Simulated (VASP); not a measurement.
# Bi4Te3: single point with PBEsol

Crystal: Bi4Te3.

```
CELL_PARAMETERS angstrom
-4.43809 0.00000 0.00000
-2.21904 -3.84350 0.00000
1.10930 0.64045 13.83582
ATOMIC_POSITIONS crystal
Bi 0.58256 0.58256 0.78973
Bi 0.20169 0.20169 0.50447
Bi 0.13213 0.13213 0.08703
Bi 0.81882 0.81882 0.20717
Te 0.89213 0.89213 0.64710
Te 0.26977 0.26977 0.91300
Te 0.51449 0.51449 0.38120
```

This cell differs from its parent crystal: the part above a cut slid along it.

| Item | Value |
| --- | --- |
| Program | VASP 6.6.1 |
| Task | single point |
| Functional | PBEsol |
| Potentials or basis | VASP PAW PBE potentials, release 64 (Bi_d, Te) |
| Cutoff | 520 eV |
| k mesh | 9 × 9 × 3 |
| Occupations | gaussian, width 0.03 eV |
| Spin | no spin polarisation |
| Dipole correction | no |
| Further INCAR settings | ALGO = Fast; EDIFF = 1e-06; NBANDS = 48 |

The pressure is 2.1 GPa, the largest force is 2.373 eV/Å and the band gap on the k mesh is zero (bands 39 and 40 overlap by 0.13 eV).

Forces in eV/Å, atoms in the order of the input:
```
Bi  -0.060 -0.034 -0.384
Bi   0.113  0.066  0.016
Bi   0.910  0.525  2.128
Bi   0.261  0.151  0.246
Te  -0.115 -0.066  0.064
Te  -0.988 -0.571 -1.970
Te  -0.122 -0.071 -0.099
```

Stress tensor (GPa, compression positive):
```
1.66 1.16 3.03
1.16 0.32 1.75
3.03 1.75 4.27
```

Levels at points of the mesh, in eV from the Fermi level:
```csv
k point,band 35,band 36,band 37,band 38,band 39,band 40,band 41,band 42,band 43,band 44
"(0.00, 0.00, 0.00)",-1.81,-1.76,-0.90,-0.73,-0.49,0.03,0.13,0.53,1.15,1.23
```

Run time: 7.3 min on 1 thread of Intel(R) Xeon(R) 6975P-C (Granite Rapids), on a shared host, peak memory 0.77 GiB.

Caveat: the cell differs from its parent crystal (the part above a cut slid along it); the PAW data sets were made with another functional, which shifts forces and pressure a little; spin-orbit coupling is left out, which moves the levels of the heavy elements.
